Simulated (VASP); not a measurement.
# HfO2 in VASP: settings compared

Aim: see how the results for HfO2 move with the level of theory and the settings. Levels: HSE06, PBE0. Tasks: single point.

Program: VASP 6.6.1. These are calculated values, not measurements. Logs are shortened: lines on timing, memory, paths and dates and some standing lists are left out, and cuts for length are marked.

## Step 1: The cell of the first run

The cell holds a slab with vacuum, 3 atoms: a = 3.096 Å, b = 3.096 Å, c = 29.684 Å, α = 90.00°, β = 90.00°, γ = 120.00°.

## Step 2: Single point, HSE06

Input file POSCAR:

```
HfO2
1.0
    3.0959370320      0.0000000000      0.0000000000
   -1.5479685160      2.6811601182      0.0000000000
    0.0000000000      0.0000000000     29.6840926408
Hf O
1 2
Direct
    0.3333333333      0.6666666667      0.3031926934
    0.6666666667      0.3333333333      0.3420375765
    0.6666666667      0.3333333333      0.2643478104
```

Input file INCAR.step1:

```
PREC = Accurate
ENCUT = 520
EDIFF = 1E-5
ISMEAR = 0
SIGMA = 0.01
LREAL = F
LASPH = T
NELM = 80
ALGO = Normal
ISIF = 2
LWAVE = T
LCHARG = F
LDIPOL = T
IDIPOL = 3
DIPOL = 0.5 0.5 0.303
GGA = PE
NBANDS = 18
```

Input file INCAR.step2:

```
PREC = Accurate
ENCUT = 520
EDIFF = 1E-7
ISMEAR = 0
SIGMA = 0.01
LREAL = F
LASPH = T
NELM = 80
ALGO = Normal
ISIF = 2
LWAVE = F
LCHARG = F
LDIPOL = T
IDIPOL = 3
DIPOL = 0.5 0.5 0.303
GGA = PE
LHFCALC = T
HFSCREEN = 0.2079
PRECFOCK = Normal
ISTART = 1
NBANDS = 18
```

Input file KPOINTS:

```
Automatic mesh
0
Gamma
  6 6 1
```

Potentials or basis: VASP PAW PBE potentials, release 64 (Hf_pv, O).

Started as:

```
cat potpaw_PBE.64/Hf_pv/POTCAR potpaw_PBE.64/O/POTCAR > POTCAR
cp INCAR.step1 INCAR
mpirun -np 1 vasp_std > vasp.out
cp INCAR.step2 INCAR
mpirun -np 1 vasp_std > vasp.out
```

OUTCAR:

```text
PREC = Accurate
   ENCUT = 520
   EDIFF = 1E-7
   ISMEAR = 0
   LREAL = F
   LASPH = T
   NELM = 80
   ISIF = 2
   GGA = PE
   LHFCALC = T
   HFSCREEN = 0.2079
   PRECFOCK = Normal
   ISTART = 1

 ion  position               nearest neighbor table
   1  0.333  0.667  0.303-   3 2.13   3 2.13   3 2.13   2 2.13   2 2.13   2 2.13
   2  0.667  0.333  0.342-   1 2.13   1 2.13   1 2.13
   3  0.667  0.333  0.264-   1 2.13   1 2.13   1 2.13

  LATTYP: Found a hexagonal cell.
 ALAT       =     3.0959370320
 C/A-ratio  =     9.5880802271

  Lattice vectors:

 A1 = (   3.0959370320,   0.0000000000,   0.0000000000)
 A2 = (  -1.5479685160,   2.6811601182,   0.0000000000)
 A3 = (   0.0000000000,   0.0000000000,  29.6840926408)

Analysis of symmetry for initial positions (statically):
=====================================================================
 Subroutine PRICEL returns:
 Original cell was already a primitive cell.

 Routine SETGRP: Setting up the symmetry group for a
 hexagonal supercell.

 Subroutine GETGRP returns: Found 12 space group operations
 (whereof  6 operations were pure point group operations)
 out of a pool of 24 trial point group operations.

The static configuration has the point symmetry C_3v.
 The point group associated with its full space group is D_3h.

Analysis of symmetry for dynamics (positions and initial velocities):
=====================================================================
 Subroutine PRICEL returns:
 Original cell was already a primitive cell.

 Routine SETGRP: Setting up the symmetry group for a
 hexagonal supercell.

 Subroutine GETGRP returns: Found 12 space group operations
 (whereof  6 operations were pure point group operations)
 out of a pool of 24 trial point group operations.

The dynamic configuration has the point symmetry C_3v.
 The point group associated with its full space group is D_3h.

 Subroutine INISYM returns: Found 12 space group operations
 (whereof  6 operations are pure point group operations),
 and found     1 'primitive' translations

----------------------------------------------------------------------------------------

                                     Primitive cell

  volume of cell :     246.3988

  direct lattice vectors                    reciprocal lattice vectors
     3.095937032  0.000000000  0.000000000     0.323003985  0.186486438  0.000000000
    -1.547968516  2.681160118  0.000000000     0.000000000  0.372972876  0.000000000
     0.000000000  0.000000000 29.684092641     0.000000000  0.000000000  0.033688077

  length of vectors
     3.095937032  3.095937032 29.684092641     0.372972876  0.372972876  0.033688077

  position of ions in fractional coordinates (direct lattice)
     0.333333333  0.666666667  0.303192693
     0.666666667  0.333333333  0.342037576
     0.666666667  0.333333333  0.264347810

  ion indices of the primitive-cell ions
   primitive index   ion index
                 1           1
                 2           2
                 3           3

----------------------------------------------------------------------------------------

 KPOINTS: Automatic mesh

Automatic generation of k-mesh.
 Grid dimensions read from file:
 generate k-points for:    6    6    1

 Generating k-lattice:

  Cartesian coordinates                     Fractional coordinates (reciprocal lattice)
     0.053833998  0.031081073  0.000000000     0.166666667  0.000000000  0.000000000
     0.000000000  0.062162146  0.000000000     0.000000000  0.166666667  0.000000000
     0.000000000  0.000000000  0.033688077     0.000000000  0.000000000  1.000000000

  Length of vectors
     0.062162146  0.062162146  0.033688077

  Shift w.r.t. Gamma in fractional coordinates (k-lattice)
     0.000000000  0.000000000  0.000000000

 Subroutine IBZKPT returns following result:
 ===========================================

 Found      7 irreducible k-points:

 Following reciprocal coordinates:
            Coordinates               Weight
  0.000000  0.000000  0.000000      1.000000
  0.166667  0.000000  0.000000      6.000000
  0.333333  0.000000  0.000000      6.000000
  0.500000  0.000000  0.000000      3.000000
  0.166667  0.166667  0.000000      6.000000
  0.333333  0.166667  0.000000     12.000000
  0.333333  0.333333  0.000000      2.000000
   k-points           NKPTS =      7   k-points in BZ     NKDIM =     36   number of bands    NBANDS=     18
   number of dos      NEDOS =    301   number of ions     NIONS =      3
   total plane-waves  NPLWV = 129024
   dimension x,y,z NGX =    24 NGY =   24 NGZ =  224
   dimension x,y,z NGXF=    48 NGYF=   48 NGZF=  448
   ions per type =               1   2
   NGX,Y,Z   is equivalent  to a cutoff of  12.89, 12.89, 12.55 a.u.
   NGXF,Y,Z  is equivalent  to a cutoff of  25.78, 25.78, 25.09 a.u.
 SYSTEM =  unknown system
   PREC   = accura    normal or accurate (medium, high low for compatibility)
   ISTART =      1    job   : 0-new  1-cont  2-samecut
[... 45 lines left out ...]
   LRPA    =     F    only Hartree local field effects (RPA)
 non-spin polarized calculation
 Gauss-broadening in eV      SIGMA  =   0.01
  energy-cutoff  :      520.00
  volume of cell :      246.40
 maximum number of plane-waves:      6696
 NGX is ok and might be reduce to    24
  NGX = 18; NGY = 18; NGZ =180

 number of electron      21.9999999 magnetization

 dipolmoment           0.000000      0.000000      0.000049 electrons x Angstroem

 Free energy of the ion-electron system (eV)
  ---------------------------------------------------
  ext. energy  EPLUGINS =         0.00000000
  ---------------------------------------------------
  free energy    TOTEN  =       -33.85705405 eV

  energy without entropy =      -33.85705405  energy(sigma->0) =      -33.85705405

 E-fermi :  -7.6272     XC(G=0):  -1.6345

 val. band max:       -7.7405187503   @ k =   0.1667   0.1667   0.0000
 cond. band min:      -4.2037295395   @ k =   0.3333   0.3333   0.0000
 fundamental gap:      3.5367892109
 Fermi energy:        -7.6271531534

 k-point     1 :       0.0000    0.0000    0.0000
  band No.  band energies     occupation
      1     -39.1593      2.00000
      2     -38.7149      2.00000
      3     -38.7149      2.00000
      4     -27.1982      2.00000
      5     -24.9118      2.00000
      6     -12.5144      2.00000
[... 10 lines left out ...]
     17       0.7729      0.00000
     18       1.3344      0.00000

 k-point     2 :       0.1667    0.0000    0.0000
  band No.  band energies     occupation
      1     -39.0846      2.00000
      2     -39.0310      2.00000
      3     -38.7729      2.00000
      4     -26.8170      2.00000
      5     -25.0793      2.00000
      6     -12.1577      2.00000
[... 10 lines left out ...]
     17       1.4447      0.00000
     18       2.0743      0.00000

 k-point     3 :       0.3333    0.0000    0.0000
  band No.  band energies     occupation
      1     -39.6064      2.00000
      2     -38.9307      2.00000
      3     -38.8867      2.00000
      4     -26.1436      2.00000
      5     -25.4167      2.00000
      6     -12.5229      2.00000
[... 10 lines left out ...]
     17       3.0766      0.00000
     18       3.7024      0.00000

 k-point     4 :       0.5000    0.0000    0.0000
  band No.  band energies     occupation
      1     -39.8711      2.00000
      2     -38.9425      2.00000
      3     -38.8512      2.00000
      4     -25.8483      2.00000
      5     -25.5868      2.00000
      6     -12.6289      2.00000
[... 10 lines left out ...]
     17       5.7355      0.00000
     18       5.7788      0.00000

 k-point     5 :       0.1667    0.1667    0.0000
  band No.  band energies     occupation
      1     -39.4182      2.00000
      2     -38.9699      2.00000
      3     -38.9151      2.00000
      4     -26.2911      2.00000
      5     -25.3288      2.00000
      6     -12.1266      2.00000
[... 10 lines left out ...]
     17       2.3606      0.00000
     18       3.1934      0.00000

 k-point     6 :       0.3333    0.1667    0.0000
  band No.  band energies     occupation
      1     -39.7450      2.00000
      2     -39.0902      2.00000
      3     -38.8517      2.00000
      4     -25.8114      2.00000
      5     -25.5746      2.00000
      6     -12.1362      2.00000
[... 10 lines left out ...]
     17       5.1551      0.00000
     18       5.2173      0.00000

 k-point     7 :       0.3333    0.3333    0.0000
  band No.  band energies     occupation
      1     -39.6761      2.00000
      2     -39.3390      2.00000
      3     -38.8121      2.00000
      4     -25.6451      2.00000
      5     -25.6308      2.00000
      6     -12.3734      2.00000
[... 10 lines left out ...]
     17       6.8867      0.00000
     18       7.0008      0.00000

------------------------ aborting loop because EDIFF is reached ----------------------------------------

 vacuum level on the upper side and lower side of the slab       (xc-potential included)         0.001         0.000

  FORCE on cell =-STRESS in cart. coord.  units (eV):
  Direction    XX          YY          ZZ          XY          YZ          ZX
  --------------------------------------------------------------------------------------
  -------------------------------------------------------------------------------------
  Total       -0.6090321     -0.6090321     -1.0149647      0.0000000      0.0000000      0.0000000
  in kB       -3.9601544     -3.9601544     -6.5996798      0.0000000      0.0000000      0.0000000
  external PRESSURE =      -4.8399962 kB  Pullay stress =       0.0000000 kB

 VOLUME and BASIS-vectors are now :
 -----------------------------------------------------------------------------
  energy-cutoff  :      520.00
  volume of cell :      246.40
      direct lattice vectors                 reciprocal lattice vectors
     3.095937032  0.000000000  0.000000000     0.323003985  0.186486438  0.000000000
    -1.547968516  2.681160118  0.000000000     0.000000000  0.372972876  0.000000000
     0.000000000  0.000000000 29.684092641     0.000000000  0.000000000  0.033688077

 POSITION                                       TOTAL-FORCE (eV/Angst)
 -----------------------------------------------------------------------------------
     -0.00000      1.78744      9.00000        -0.000000      0.000000     -0.000000
      1.54797      0.89372     10.15308        -0.000000     -0.000000     -0.410981
      1.54797      0.89372      7.84692         0.000000     -0.000000      0.410981
 -----------------------------------------------------------------------------------
    total drift:                               -0.000000      0.000000      0.000434

  FREE ENERGIE OF THE ION-ELECTRON SYSTEM (eV)
  ---------------------------------------------------
  free  energy   TOTEN  =       -33.8570540508 eV

  energy  without entropy=      -33.8570540508  energy(sigma->0) =      -33.85705405

 vacuum level on the upper side and lower side of the slab         1.617         1.616
```

Run time: 21 min. Hardware: 1 thread of Intel Xeon 6975P-C (Granite Rapids), shared host; peak memory 0.5 GiB.

What came out:

| Item | Value |
| --- | --- |
| Free energy | -33.8571 eV |
| Largest force | 0.411 eV/Å |
| Band gap on the k mesh | 3.54 eV (least direct gap 3.71 eV) |

Forces in eV/Å, atoms in the order of the input:
```
Hf   0.000  0.000  0.000
O    0.000  0.000 -0.411
O    0.000  0.000  0.411
```

Caveat: the PAW data sets were made with another functional, which shifts forces and pressure a little; spin-orbit coupling is left out, which moves the levels of the heavy elements.

## Step 3: Single point, PBE0

POSCAR is that of step 2.

Input file INCAR.step1:

```
SYSTEM = HfO2
PREC     = Accurate       ! precision mode
ENCUT    = 520            ! plane-wave cutoff, eV
EDIFF    = 1E-5           ! SCF threshold, eV
ISMEAR   = 0              ! smearing method
SIGMA    = 0.01           ! smearing width, eV
LREAL    = .False.        ! projectors in reciprocal space
LASPH    = .True.         ! aspherical terms in the spheres
NELM     = 100            ! most SCF steps
ALGO     = Normal         ! electronic algorithm
ISIF     = 2              ! what is computed and relaxed
LWAVE    = .True.         ! write WAVECAR
LCHARG   = .False.        ! write CHGCAR
LDIPOL   = .True.       
IDIPOL   = 3            
DIPOL    = 0.5 0.5 0.303
NBANDS   = 18             ! bands
GGA      = PE             ! functional
```

Input file INCAR.step2:

```
SYSTEM = HfO2
PREC     = Accurate       ! precision mode
ENCUT    = 520            ! plane-wave cutoff, eV
EDIFF    = 1E-6           ! SCF threshold, eV
ISMEAR   = 0              ! smearing method
SIGMA    = 0.01           ! smearing width, eV
LREAL    = .False.        ! projectors in reciprocal space
LASPH    = .True.         ! aspherical terms in the spheres
NELM     = 100            ! most SCF steps
ALGO     = Normal         ! electronic algorithm
ISIF     = 2              ! what is computed and relaxed
LWAVE    = .False.        ! write WAVECAR
LCHARG   = .False.        ! write CHGCAR
LDIPOL   = .True.       
IDIPOL   = 3            
DIPOL    = 0.5 0.5 0.303
GGA      = PE             ! functional
LHFCALC  = .True.         ! exact exchange
AEXX     = 0.25           ! exact-exchange fraction
PRECFOCK = Normal       
NBANDS   = 18             ! bands
ISTART   = 1
```

Input file KPOINTS:

```
Automatic mesh
0
Gamma
  6 6 1
  0 0 0
```

Potentials or basis: VASP PAW PBE potentials, release 64 (Hf_pv, O).

Started as:

```
cat potpaw_PBE.64/Hf_pv/POTCAR potpaw_PBE.64/O/POTCAR > POTCAR
cp INCAR.step1 INCAR
mpirun -np 1 vasp_std > vasp.out
cp INCAR.step2 INCAR
mpirun -np 1 vasp_std > vasp.out
```

Run time: 27 min. Hardware: 1 thread of Intel Xeon Platinum 8259CL at 2.50GHz (Skylake/Cascade Lake), shared host; peak memory 0.4 GiB.

It converged, with:

```
Free energy            : -35.9796 eV
Largest force          : 0.410 eV/Å
Band gap on the k mesh : 4.31 eV (least direct gap 4.48 eV)
```

Forces on the atoms (eV/Å):
```
Hf   0.000  0.000  0.000
O    0.000  0.000 -0.410
O    0.000  0.000  0.410
```

Levels at points of the mesh, in eV from the valence-band top:
| k point | band 7 | band 8 | band 9 | band 10 | band 11 | band 12 | band 13 | band 14 | band 15 | band 16 |
| --- | --- | --- | --- | --- | --- | --- | --- | --- | --- | --- |
| (0.00, 0.00, 0.00) | -3.29 | -3.29 | -1.79 | -1.79 | -0.23 | 5.85 | 7.96 | 8.77 | 8.77 | 9.30 |
| (0.50, 0.00, 0.00) | -3.08 | -3.04 | -3.04 | -1.64 | -0.12 | 4.68 | 9.05 | 9.52 | 10.15 | 11.86 |

Caveat: the PAW data sets were made with another functional, which shifts forces and pressure a little; spin-orbit coupling is left out, which moves the levels of the heavy elements.

## Step 4: Single point, HSE06

This run uses another cell than the first one.

Input file POSCAR:

```
HfO2
1.0
    3.1027550661      0.0000000000      0.0000000000
   -1.5513775331      2.6870647090      0.0000000000
    0.0000000000      0.0000000000     29.6840926408
Hf O
1 2
Direct
    0.3333333333      0.6666666667      0.3031926934
    0.6666666667      0.3333333333      0.3417870056
    0.6666666667      0.3333333333      0.2645983813
```

Input file INCAR.step1:

```
SYSTEM = HfO2
PREC     = Accurate       ! precision mode
ENCUT    = 520            ! plane-wave cutoff, eV
EDIFF    = 1E-5           ! SCF threshold, eV
ISMEAR   = -1             ! smearing method
SIGMA    = 0.02           ! smearing width, eV
LREAL    = .FALSE.        ! projectors in reciprocal space
LASPH    = .TRUE.         ! aspherical terms in the spheres
NELM     = 60             ! most SCF steps
ALGO     = Normal         ! electronic algorithm
ISIF     = 2              ! what is computed and relaxed
LWAVE    = .TRUE.         ! write WAVECAR
LCHARG   = .FALSE.        ! write CHGCAR
LDIPOL   = .TRUE.       
IDIPOL   = 3            
DIPOL    = 0.5 0.5 0.303
NBANDS   = 18             ! bands
GGA      = PE             ! functional
```

Input file INCAR.step2:

```
SYSTEM = HfO2
PREC     = Accurate       ! precision mode
ENCUT    = 520            ! plane-wave cutoff, eV
EDIFF    = 1E-6           ! SCF threshold, eV
ISMEAR   = -1             ! smearing method
SIGMA    = 0.02           ! smearing width, eV
LREAL    = .FALSE.        ! projectors in reciprocal space
LASPH    = .TRUE.         ! aspherical terms in the spheres
NELM     = 60             ! most SCF steps
ALGO     = Normal         ! electronic algorithm
ISIF     = 2              ! what is computed and relaxed
LWAVE    = .FALSE.        ! write WAVECAR
LCHARG   = .FALSE.        ! write CHGCAR
LDIPOL   = .TRUE.       
IDIPOL   = 3            
DIPOL    = 0.5 0.5 0.303
GGA      = PE             ! functional
LHFCALC  = .TRUE.         ! exact exchange
HFSCREEN = 0.2079         ! screening, 1/A
PRECFOCK = Normal       
NBANDS   = 18             ! bands
ISTART   = 1
```

Input file KPOINTS:

```
regular mesh
0
G
  6 6 1
  0 0 0
```

Started as:

```
cat potpaw_PBE.64/Hf_pv/POTCAR potpaw_PBE.64/O/POTCAR > POTCAR
cp INCAR.step1 INCAR
mpirun -np 1 vasp_std > vasp.out
cp INCAR.step2 INCAR
mpirun -np 1 vasp_std > vasp.out
```

It took 33 min on 1 thread of Intel Xeon Platinum 8259CL at 2.50GHz (Skylake/Cascade Lake), shared host; peak memory 0.5 GiB.

Results (log left out):

* Free energy: -33.8587 eV
* Largest force: 0.213 eV/Å
* Band gap on the k mesh: 3.50 eV (least direct gap 3.68 eV)

Forces in eV/Å, atoms in the order of the input:
```
Hf   0.000  0.000  0.000
O    0.000  0.000 -0.213
O    0.000  0.000  0.213
```

Levels at points of the mesh, in eV from the valence-band top:
```csv
k point,band 7,band 8,band 9,band 10,band 11,band 12,band 13,band 14,band 15,band 16
"(0.00, 0.00, 0.00)",-3.36,-3.36,-1.85,-1.85,-0.23,5.06,7.14,7.99,7.99,8.46
"(0.50, 0.00, 0.00)",-3.09,-3.08,-3.08,-1.71,-0.11,3.90,8.16,8.68,9.28,11.01
```

Caveat: the PAW data sets were made with another functional, which shifts forces and pressure a little; spin-orbit coupling is left out, which moves the levels of the heavy elements.

## Step 5: The runs side by side

```tsv
level	cell	smearing	screening parameter	gap on the mesh (eV)	largest force (eV/Å)
HSE06	a = 3.096, b = 3.096, c = 29.684 Å, angles 90.0, 90.0, 120.0°, 3 atoms, atomic positions A	gaussian 0.01 eV	0.2079 1/Å	3.54	0.41
PBE0	a = 3.096, b = 3.096, c = 29.684 Å, angles 90.0, 90.0, 120.0°, 3 atoms, atomic positions A	gaussian 0.01 eV	-	4.31	0.41
HSE06	a = 3.103, b = 3.103, c = 29.684 Å, angles 90.0, 90.0, 120.0°, 3 atoms, atomic positions B	fermi-dirac 0.02 eV	0.2079 1/Å	3.50	0.21
```

Alike in all rows: task single point; potentials or basis VASP PAW PBE potentials, release 64 (Hf_pv, O); no spin polarisation; k mesh 6 × 6 × 1; cutoff (eV) 520.

Caveats: the PAW data sets were made with another functional, which shifts forces and pressure a little; spin-orbit coupling is left out, which moves the levels of the heavy elements.

Absolute energies hang on the potentials; compare differences alone.
